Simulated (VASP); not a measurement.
# AlGa3O6 (Cm) in VASP: further runs, part 2 of 2

VASP 6.6.1. Earlier steps stand in the parts before.

### Step 5. Single point, PBEsol

Input file INCAR:

```
PREC = Accurate
ENCUT = 520
EDIFF = 1E-7
ISMEAR = 0
SIGMA = 0.02
LREAL = False
LASPH = True
NELM = 60
ALGO = Normal
ISIF = 2
LWAVE = False
LCHARG = True
GGA = PS
LELF = True
LVHAR = True
NBANDS = 50
```

Input file KPOINTS:

```
Automatic mesh
0
Gamma
  8 8 4
```

Input file POSCAR:

```
AlGa3O6
1.0
    6.0962583853     -1.5110122665      0.0161531456
    6.0962583853      1.5110122665      0.0161531456
   -1.3686443354      0.0000000000      5.5992554126
Al Ga O
1 3 6
Direct
    0.0897856719      0.0897856719      0.7938357598
    0.9097347576      0.9097347576      0.2040464286
    0.6582238323      0.6582238323      0.3135251548
    0.3426787721      0.3426787721      0.6849209424
    0.1610789995      0.1610789995      0.1008234122
    0.8353292292      0.8353292292      0.8898272554
    0.1712575625      0.1712575625      0.5686033566
    0.8263437203      0.8263437203      0.4369876861
    0.4961108071      0.4961108071      0.2591643779
    0.5094566476      0.5094566476      0.7482656259
```

Potentials or basis: VASP PAW PBE potentials, release 64 (Al, Ga_d, O).

The run is started by

```sh
$ cat potpaw_PBE.64/Al/POTCAR potpaw_PBE.64/Ga_d/POTCAR potpaw_PBE.64/O/POTCAR > POTCAR
$ mpirun -np 1 vasp_std > vasp.out
```

OUTCAR:

```text
PREC = Accurate
   ENCUT = 520
   EDIFF = 1E-7
   ISMEAR = 0
   LREAL = False
   LASPH = True
   NELM = 60
   ISIF = 2
   GGA = PS

 ion  position               nearest neighbor table
   1  0.090  0.090  0.794-   5 1.78  10 1.79  10 1.79   7 1.81
   2  0.910  0.910  0.204-   6 1.83   9 1.83   9 1.83   8 1.86
   3  0.658  0.658  0.314-   9 1.93   5 1.95   5 1.95   8 2.01   7 2.09   7 2.09
   4  0.343  0.343  0.685-   6 1.93   6 1.93  10 1.98   7 2.04   8 2.06   8 2.06
   5  0.161  0.161  0.101-   1 1.78   3 1.95   3 1.95
   6  0.835  0.835  0.890-   2 1.83   4 1.93   4 1.93
   7  0.171  0.171  0.569-   1 1.81   4 2.04   3 2.09   3 2.09
   8  0.826  0.826  0.437-   2 1.86   3 2.01   4 2.06   4 2.06
   9  0.496  0.496  0.259-   2 1.83   2 1.83   3 1.93
  10  0.509  0.509  0.748-   1 1.79   1 1.79   4 1.98

  LATTYP: Found a base centered monoclinic cell.
 ALAT       =    12.1925595712
 B/A-ratio  =     0.2478580904
 C/A-ratio  =     0.4727555308
 COS(beta)  =    -0.2348681223

  Lattice vectors:

 A1 = (   6.0962583853,  -1.5110122665,   0.0161531456)
 A2 = (   6.0962583853,   1.5110122665,   0.0161531456)
 A3 = (  -1.3686443354,   0.0000000000,   5.5992554126)

Analysis of symmetry for initial positions (statically):
=====================================================================
 Subroutine PRICEL returns:
 Original cell was already a primitive cell.

 Routine SETGRP: Setting up the symmetry group for a
 base centered monoclinic supercell.

 Subroutine GETGRP returns: Found  2 space group operations
 (whereof  2 operations were pure point group operations)
 out of a pool of  4 trial point group operations.

The static configuration has the point symmetry C_1h.

Analysis of symmetry for dynamics (positions and initial velocities):
=====================================================================
 Subroutine PRICEL returns:
 Original cell was already a primitive cell.

 Routine SETGRP: Setting up the symmetry group for a
 base centered monoclinic supercell.

 Subroutine GETGRP returns: Found  2 space group operations
 (whereof  2 operations were pure point group operations)
 out of a pool of  4 trial point group operations.

The dynamic configuration has the point symmetry C_1h.

 Subroutine INISYM returns: Found  2 space group operations
 (whereof  2 operations are pure point group operations),
 and found     1 'primitive' translations

----------------------------------------------------------------------------------------

                                     Primitive cell

  volume of cell :     103.2221

  direct lattice vectors                    reciprocal lattice vectors
     6.096258385 -1.511012267  0.016153146     0.081964435 -0.330903998  0.020034835
     6.096258385  1.511012267  0.016153146     0.081964435  0.330903998  0.020034835
    -1.368644335  0.000000000  5.599255413    -0.000472914  0.000000000  0.178479579

  length of vectors
     6.280747192  6.280747192  5.764099972     0.341492341  0.341492341  0.178480206

  position of ions in fractional coordinates (direct lattice)
     0.089785672  0.089785672  0.793835760
[... 47 lines left out ...]
 Found     78 irreducible k-points:

 Following reciprocal coordinates:
            Coordinates               Weight
  0.000000  0.000000  0.000000      1.000000
  0.125000  0.000000  0.000000      4.000000
  0.250000  0.000000  0.000000      4.000000
  0.375000  0.000000  0.000000      4.000000
  0.500000  0.000000  0.000000      2.000000
  0.125000  0.125000  0.000000      2.000000
[... 16 lines left out ...]
  0.125000  0.000000  0.250000      4.000000
  0.250000  0.000000  0.250000      4.000000
 [... further k-points ...]
   k-points           NKPTS =     78   k-points in BZ     NKDIM =     78   number of bands    NBANDS=     50
   number of dos      NEDOS =    301   number of ions     NIONS =     10
   total plane-waves  NPLWV = 110592
   dimension x,y,z NGX =    48 NGY =   48 NGZ =   48
   dimension x,y,z NGXF=    96 NGYF=   96 NGZF=   96
   ions per type =               1   3   6
   NGX,Y,Z   is equivalent  to a cutoff of  12.71, 12.71, 13.84 a.u.
   NGXF,Y,Z  is equivalent  to a cutoff of  25.41, 25.41, 27.69 a.u.
 SYSTEM =  unknown system
   PREC   = accura    normal or accurate (medium, high low for compatibility)
   ISTART =      0    job   : 0-new  1-cont  2-samecut
   ICHARG =      2    charge: 1-file 2-atom 10-const
   ISPIN  =      1    spin polarized calculation?
   LNONCOLLINEAR =      F non collinear calculations
   LSORBIT =      F    spin-orbit coupling
   LASPH  =      T    aspherical Exc in radial PAW
   ENCUT  =  520.0 eV  38.22 Ry    6.18 a.u.  11.68 11.68 10.72*2*pi/ulx,y,z
   NELM   =     60;   NELMIN=  2; NELMDL= -5     # of ELM steps
   EDIFF  = 0.1E-06   stopping-criterion for ELM
   LREAL  =      F    real-space projection
   EDIFFG = 0.1E-05   stopping-criterion for IOM
   NSW    =      0    number of steps for IOM
   IBRION =     -1    ionic relax: 0-MD 1-quasi-New 2-CG
   NFREE  =      0    steps in history (QN), initial steepest desc. (CG)
   ISIF   =      2    stress and relaxation
   ISYM   =      2    0-nonsym 1-usesym 2-fastsym
   POTIM  = 0.5000    time-step for ionic-motion
   TEBEG  =    0.0;   TEEND  =   0.0 temperature during run
   PSTRESS=    0.0 pullay stress
   NELECT =      78.0000    total number of electrons
   NUPDOWN=      -1.0000    fix difference up-down
   EMIN   =  10.00;   EMAX   =-10.00  energy-range for DOS
   EFERMI =   0.00;   METHOD = LEGACY
   ISMEAR =     0;   SIGMA  =   0.02  broadening in eV -4-tet -1-fermi 0-gaus
   EFERMI_NEDOS =   21; number of points for ismear=-14 and -15
   IALGO  =     38    algorithm
   IMIX   =      4    mixing-type and parameters
     AMIX     =   0.40;   BMIX     =  1.00
     AMIX_MAG =   1.60;   BMIX_MAG =  1.00
  volume/ion in A,a.u.               =      10.32        69.66
  Fermi-wavevector in a.u.,A,eV,Ry     =   1.491130  2.817827 30.252116  2.223468
  Thomas-Fermi vector in A             =   2.603824
   LORBIT       =      0    0 simple, 1 ext, 2 COOP (PROOUT), +10 PAW based schemes
   GGA     = PS    functional components
   LHFCALC =     F    Hartree Fock is set to
   AEXX    =    0.0000 exact exchange contribution
   IVDW    =     0    specifies the selected vdW correction
   LEPSILON=     F    determine dielectric tensor
   LRPA    =     F    only Hartree local field effects (RPA)
 non-spin polarized calculation
 Gauss-broadening in eV      SIGMA  =   0.02
  energy-cutoff  :      520.00
  volume of cell :      103.22
 maximum number of plane-waves:      2811
   NGX = 23   NGY = 23   NGZ = 21

 number of electron      78.0000008 magnetization

 Free energy of the ion-electron system (eV)
  ---------------------------------------------------
  ext. energy  EPLUGINS =         0.00000000
  ---------------------------------------------------
  free energy    TOTEN  =       -67.32571529 eV

  energy without entropy =      -67.32571529  energy(sigma->0) =      -67.32571529

 E-fermi :   4.0632     XC(G=0): -11.7142

 val. band max:        3.9484900403   @ k =   0.5000   0.3750   0.5000
 cond. band min:       6.6784239241   @ k =   0.0000   0.0000   0.0000
 fundamental gap:      2.7299338839
 Fermi energy:         4.0632329887

 k-point     1 :       0.0000    0.0000    0.0000
  band No.  band energies     occupation
      1     -14.9051      2.00000
      2     -13.8056      2.00000
      3     -13.5511      2.00000
      4     -13.3212      2.00000
      5     -13.0354      2.00000
      6     -12.7597      2.00000
[... 1261 lines left out ...]
     49      15.2150      0.00000
     50      15.9350      0.00000

 [... further k-points ...]
[... 5 lines left out ...]
  --------------------------------------------------------------------------------------
  -------------------------------------------------------------------------------------
  Total        0.1770057      0.2797323      0.2202932      0.0000000      0.0000000      0.0209584
  in kB        2.7474196      4.3419053      3.4193125      0.0000000      0.0000000      0.3253091
  external PRESSURE =       3.5028791 kB  Pullay stress =       0.0000000 kB

 VOLUME and BASIS-vectors are now :
 -----------------------------------------------------------------------------
  energy-cutoff  :      520.00
  volume of cell :      103.22
      direct lattice vectors                 reciprocal lattice vectors
     6.096258385 -1.511012267  0.016153146     0.081964435 -0.330903998  0.020034835
     6.096258385  1.511012267  0.016153146     0.081964435  0.330903998  0.020034835
    -1.368644335  0.000000000  5.599255413    -0.000472914  0.000000000  0.178479579

 POSITION                                       TOTAL-FORCE (eV/Angst)
 -----------------------------------------------------------------------------------
      0.00823      0.00000      4.44779         0.009039      0.000000     -0.007010
     10.81269      0.00000      1.17190         0.002927      0.000000     -0.003906
      7.59630      0.00000      1.77677        -0.013406      0.000000     -0.014419
      3.24070      0.00000      3.84612         0.008774      0.000000      0.013695
      1.82597      0.00000      0.56974         0.008597      0.000000     -0.007731
      8.96691      0.00000      5.00936        -0.006154      0.000000      0.021422
      1.30984      0.00000      3.18929        -0.016878      0.000000      0.012878
      9.47713      0.00000      2.47350         0.016584      0.000000     -0.012729
      5.69414      0.00000      1.46716        -0.007279      0.000000     -0.000543
      5.18745      0.00000      4.20619        -0.002205      0.000000     -0.001657
 -----------------------------------------------------------------------------------
    total drift:                               -0.001235     -0.000000      0.000373

  FREE ENERGIE OF THE ION-ELECTRON SYSTEM (eV)
  ---------------------------------------------------
  free  energy   TOTEN  =       -67.3257152890 eV

  energy  without entropy=      -67.3257152890  energy(sigma->0) =      -67.32571529
```

Wall time 11 min (1 thread of Oxide Virtual Turin-like, shared host); peak memory 0.49 GiB.

What came out:

- Free energy: -67.3257 eV
- Pressure: 0.4 GPa
- Largest force: 0.022 eV/Å
- Band gap on the k mesh: 2.73 eV (least direct gap 2.83 eV)

Forces in eV/Å, atoms in the order of the input:
```
Al   0.009  0.000 -0.007
Ga   0.003  0.000 -0.004
Ga  -0.013  0.000 -0.014
Ga   0.009  0.000  0.014
O    0.009  0.000 -0.008
O   -0.006  0.000  0.021
O   -0.017  0.000  0.013
O    0.017  0.000 -0.013
O   -0.007  0.000 -0.001
O   -0.002  0.000 -0.002
```

Levels at points of the mesh, in eV from the valence-band top:
```tsv
k point	band 36	band 37	band 38	band 39	band 40	band 41	band 42	band 43
(0.00, 0.00, 0.00)	-0.60	-0.45	-0.32	-0.10	2.73	6.12	6.58	7.35
(0.50, 0.00, 0.00)	-0.83	-0.74	-0.54	-0.16	5.46	6.73	7.29	8.08
(0.50, 0.50, 0.00)	-0.75	-0.60	-0.36	-0.20	4.48	5.31	5.86	7.37
(0.00, 0.00, 0.50)	-0.67	-0.61	-0.52	-0.32	4.86	5.37	6.98	7.39
(0.50, 0.00, 0.50)	-1.11	-1.03	-0.82	-0.66	6.76	6.89	7.85	8.29
(0.50, 0.50, 0.50)	-0.76	-0.59	-0.56	0.00	5.23	5.71	6.43	6.88
```

Caveat: the PAW data sets were made with another functional, which shifts forces and pressure a little.

### Step 6. The runs side by side

```tsv
cell	k mesh	smearing	gap on the mesh (eV)	pressure (GPa)	largest force (eV/Å)
a = 6.281, b = 6.281, c = 5.764 Å, angles 103.2, 103.2, 27.8°, 10 atoms, atomic positions A	4 × 4 × 4	gaussian 0.02 eV	2.73	0.4	0.02
a = 6.274, b = 6.274, c = 5.770 Å, angles 103.2, 103.2, 27.9°, 10 atoms, atomic positions B	6 × 6 × 4	gaussian 0.1 eV	2.73	0.3	0.04
a = 6.289, b = 6.289, c = 5.794 Å, angles 103.4, 103.4, 27.9°, 10 atoms, atomic positions C	6 × 6 × 4	gaussian 0.1 eV	2.64	-1.9	1.56
a = 6.281, b = 6.281, c = 5.764 Å, angles 103.2, 103.2, 27.8°, 10 atoms, atomic positions A	8 × 8 × 4	gaussian 0.02 eV	2.73	0.4	0.02
```

Alike in all rows: task single point; level PBEsol; potentials or basis VASP PAW PBE potentials, release 64 (Al, Ga_d, O); no spin polarisation; cutoff (eV) 520.

Caveats: some runs use coarse meshes; the PAW data sets were made with another functional, which shifts forces and pressure a little.

Absolute energies hang on the potentials; compare differences alone.
